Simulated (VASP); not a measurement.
# CsCl in VASP: further runs, part 2 of 2

VASP 6.6.1.

## (4) Electric field gradients, PBEsol (volume scaled by 1.06)

Input file INCAR:

```
PREC = Accurate ; ENCUT = 400
EDIFF = 1E-8 ; ISMEAR = -1
SIGMA = 0.03 ; LREAL = F
LASPH = T ; NELM = 120
ALGO = Normal ; ISIF = 2
LWAVE = F ; LCHARG = F
GGA = PS ; LEFG = T
NBANDS = 15 ; GGA_COMPAT = F
```

Input file KPOINTS:

```
Automatic mesh
0
Gamma
  6 6 6
```

Input file POSCAR:

```
CsCl
1.0
    4.2038636668      0.0000000000      0.0000000000
    0.0000000000      4.2038636668      0.0000000000
    0.0000000000      0.0000000000      4.2038636668
Cs Cl
1 1
Direct
    0.0000000000      0.0000000000      0.0000000000
    0.5000000000      0.5000000000      0.5000000000
```

Potentials or basis: VASP PAW PBE potentials, release 64 (Cs_sv, Cl).

The run is started by

```
$ cat potpaw_PBE.64/Cs_sv/POTCAR potpaw_PBE.64/Cl/POTCAR > POTCAR
$ mpirun -np 1 vasp_std > vasp.out
```

OUTCAR:

```text
PREC = Accurate
   ENCUT = 400
   EDIFF = 1E-8
   ISMEAR = -1
   LREAL = F
   LASPH = T
   NELM = 120
   ISIF = 2
   GGA = PS

 ion  position               nearest neighbor table
   1  0.000  0.000  0.000-
   2  0.500  0.500  0.500-

  LATTYP: Found a simple cubic cell.
 ALAT       =     4.2038636668

  Lattice vectors:

 A1 = (   4.2038636668,   0.0000000000,   0.0000000000)
 A2 = (   0.0000000000,   4.2038636668,   0.0000000000)
 A3 = (   0.0000000000,   0.0000000000,   4.2038636668)

[... 563 lines left out ...]
  ---------------------------------------------------
  free  energy   TOTEN  =        -6.8156092287 eV

  energy  without entropy=       -6.8156092286  energy(sigma->0) =       -6.81560923

 Electric field gradients (V/A^2)
---------------------------------------------------------------------
 ion       V_xx      V_yy      V_zz      V_xy      V_xz      V_yz
---------------------------------------------------------------------
   1       0.000     0.000     0.000    -0.000    -0.000     0.000
   2      -0.000    -0.000     0.000     0.000    -0.000     0.000
---------------------------------------------------------------------

 Electric field gradients after diagonalization (V/A^2)
 (convention: |V_zz| > |V_xx| > |V_yy|)
----------------------------------------------------------------------
 ion       V_xx      V_yy      V_zz     asymmetry (V_yy - V_xx)/ V_zz
----------------------------------------------------------------------
   1       0.000     0.000     0.000      -0.032
   2      -0.000    -0.000     0.000       0.737
----------------------------------------------------------------------

           NMR quadrupolar parameters

 Cq : quadrupolar parameter    Cq=e*Q*V_zz/h
 eta: asymmetry parameters     (V_yy - V_xx)/ V_zz
 Q  : nuclear electric quadrupole moment in mb (millibarn)
----------------------------------------------------------------------
 ion       Cq(MHz)       eta       Q (mb)
----------------------------------------------------------------------
   1       0.000      -0.032       1.000
   2       0.000       0.737       1.000
----------------------------------------------------------------------
```

It took 29 s on 1 thread of AMD EPYC 7R13, shared host; peak memory 0.13 GiB.

Results:

```yaml
Free_energy: -6.8156 eV
Pressure: -1.4 GPa
Band_gap_on_the_k_mesh: 4.80 eV, direct
```

Caveat: without QUAD_EFG the Cq values of the log hold for a quadrupole moment of 1 mb, not for the nuclei; the PAW data sets were made with another functional, which shifts forces and pressure a little; spin-orbit coupling is left out, which moves the levels of the heavy elements.

## (5) Electric field gradients, PBEsol (equal xy, yz and zx shear strains of -2 %)

Input file INCAR:

```
  ALGO = Normal
  EDIFF = 1E-8
  ENCUT = 400
  GGA = PS
  GGA_COMPAT = False
  ISIF = 2
  ISMEAR = -1
  LASPH = True
  LCHARG = False
  LEFG = True
  LREAL = False
  LWAVE = False
  NBANDS = 15
  NELM = 120
  PREC = Accurate
  SIGMA = 0.03
```

Input file KPOINTS:

```
k-points
0
Gamma
  6 6 6
```

Input file POSCAR:

```
CsCl
1.0
    4.1230000000     -0.0412300000     -0.0412300000
   -0.0412300000      4.1230000000     -0.0412300000
   -0.0412300000     -0.0412300000      4.1230000000
Cs Cl
1 1
Direct
    0.0000000000      0.0000000000      0.0000000000
    0.5000000000      0.5000000000      0.5000000000
```

Potentials or basis: VASP PAW PBE potentials, release 64 (Cs_sv, Cl).

The run is started by

```
$ cat potpaw_PBE.64/Cs_sv/POTCAR potpaw_PBE.64/Cl/POTCAR > POTCAR
$ mpirun -np 1 vasp_std > vasp.out
```

OUTCAR:

```text
EDIFF = 1E-8
   ENCUT = 400
   GGA = PS
   ISIF = 2
   ISMEAR = -1
   LASPH = True
   LREAL = False
   NELM = 120
   PREC = Accurate

 ion  position               nearest neighbor table
   1  0.000  0.000  0.000-
   2  0.500  0.500  0.500-

  LATTYP: Found a trigonal (rhomboedric) cell.
 ALAT       =     4.1234122794
 COS(alpha) =    -0.0198960208

  Lattice vectors:

 A1 = (   4.1230000000,  -0.0412300000,  -0.0412300000)
 A2 = (  -0.0412300000,   4.1230000000,  -0.0412300000)
[... 643 lines left out ...]
  ---------------------------------------------------
  free  energy   TOTEN  =        -6.8397536506 eV

  energy  without entropy=       -6.8397536506  energy(sigma->0) =       -6.83975365

 Electric field gradients (V/A^2)
---------------------------------------------------------------------
 ion       V_xx      V_yy      V_zz      V_xy      V_xz      V_yz
---------------------------------------------------------------------
   1      -0.000    -0.000     0.000    -8.314    -8.314    -8.314
   2       0.000     0.000    -0.000    -1.087    -1.087    -1.087
---------------------------------------------------------------------

 Electric field gradients after diagonalization (V/A^2)
 (convention: |V_zz| > |V_xx| > |V_yy|)
----------------------------------------------------------------------
 ion       V_xx      V_yy      V_zz     asymmetry (V_yy - V_xx)/ V_zz
----------------------------------------------------------------------
   1       8.314     8.314   -16.628       0.000
   2       1.087     1.087    -2.174       0.000
----------------------------------------------------------------------

           NMR quadrupolar parameters

 Cq : quadrupolar parameter    Cq=e*Q*V_zz/h
 eta: asymmetry parameters     (V_yy - V_xx)/ V_zz
 Q  : nuclear electric quadrupole moment in mb (millibarn)
----------------------------------------------------------------------
 ion       Cq(MHz)       eta       Q (mb)
----------------------------------------------------------------------
   1      -0.040       0.000       1.000
   2      -0.005       0.000       1.000
----------------------------------------------------------------------
```

Wall time 47 s (1 thread of AMD EPYC 7R13, shared host); peak memory 0.13 GiB.

What came out:

| Quantity | Value |
| --- | --- |
| Free energy | -6.8398 eV |
| Pressure | -0.6 GPa |
| Band gap on the k mesh | 5.03 eV, direct |

Levels at points of the mesh, in eV from the valence-band top:
| k point | band 6 | band 7 | band 8 | band 9 | band 10 | band 11 |
| --- | --- | --- | --- | --- | --- | --- |
| (0.00, 0.00, 0.00) | -0.03 | -0.03 | 0.00 | 5.03 | 5.25 | 5.25 |
| (0.50, 0.00, 0.00) | -1.23 | -0.30 | -0.24 | 6.30 | 7.46 | 8.67 |
| (0.50, 0.50, 0.00) | -0.47 | -0.44 | -0.08 | 5.77 | 5.87 | 7.86 |
| (0.50, 0.50, 0.50) | -1.16 | -1.15 | -1.15 | 8.30 | 8.30 | 8.59 |

Electric field gradients, principal values (V/Å²):
```csv
atom,least,middle,greatest (by size)
1 Cs,8.314,8.314,-16.628
2 Cl,1.087,1.087,-2.174
```

Caveat: the cell differs from its parent crystal (equal xy, yz and zx shear strains of -2 %); without QUAD_EFG the Cq values of the log hold for a quadrupole moment of 1 mb, not for the nuclei; the PAW data sets were made with another functional, which shifts forces and pressure a little; spin-orbit coupling is left out, which moves the levels of the heavy elements. A k mesh can miss the band edges.

## (6) The runs side by side

```tsv
cell	gap on the mesh (eV)	pressure (GPa)
a = 4.150 Å, 2 atoms	4.96	-0.9
a = 4.204 Å, 2 atoms	4.80	-1.4
a = 4.123 Å, angles 91.1°, 2 atoms	5.03	-0.6
```

Alike in all rows: task electric field gradients; level PBEsol; potentials or basis VASP PAW PBE potentials, release 64 (Cs_sv, Cl); no spin polarisation; k mesh 6 × 6 × 6; cutoff (eV) 400; smearing fermi-dirac 0.03 eV.

Caveats: the PAW data sets were made with another functional, which shifts forces and pressure a little; spin-orbit coupling is left out, which moves the levels of the heavy elements.

Total energies depend on the potentials used, so only differences within one code and one set of settings carry meaning.
